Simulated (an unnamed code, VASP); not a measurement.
**Cs2SnI6: VASP beside the unnamed code**

```
Cs Sn I
1.0
     0.00000    6.01856    6.01856
     6.01856    0.00000    6.01856
     6.01856    6.01856    0.00000
Cs Sn I
2 1 6
Direct
  0.25000 0.25000 0.25000
  0.75000 0.75000 0.75000
  0.00000 0.00000 0.00000
  0.75816 0.24184 0.24184
  0.24184 0.75816 0.24184
  0.24184 0.75816 0.75816
  0.75816 0.24184 0.75816
  0.24184 0.24184 0.75816
  0.75816 0.75816 0.24184
```

Alike in both runs: task relaxation of cell and atoms; functional PBEsol; k mesh 6 × 6 × 6; occupations gaussian, width 0.01 eV; no spin polarisation.

|  | VASP | unnamed code |
| --- | --- | --- |
| version | VASP 6.6.1 | unnamed code |
| potentials or method | VASP PAW PBE potentials, release 64 (Cs_sv, Sn_d, I) | scalar-relativistic, plane waves, PAW |
| plane-wave cutoff (eV) | 500 | 420 |
| valence electrons in the cell | 74 | 134 |

```csv
,VASP,unnamed code,unnamed code less VASP
"gap on the k mesh at the Fermi level, each at its own relaxed structure (eV)",none,none,-
relaxed volume (Å³/atom),42.93,42.92,-0.015
relaxed length of the cell vector where the two differ most in proportion (Å),8.176,8.175,-0.0010
```

VASP's potentials were made for PBE, not for PBEsol. A gap of «none» marks a metal or a gap that the smearing closes. VASP's potentials hold 74 valence electrons a cell and the unnamed code's 134, so a difference there can come from the potentials and not from the codes.

Neither program's run includes spin-orbit coupling.

How long it took:

- unnamed code: 151 s of wall time on 4 threads of an AMD EPYC (Zen 3), started by `dft run input.yaml --threads 4 --pin off --max-ram 10240MiB --backend cpu --events-out ev --progress --plain --runs-dir out`.

Each time is that of a single run on a shared host, so it is rough. The unnamed code's time covers its whole relaxation, of 6 steps. The unnamed code was a development build.
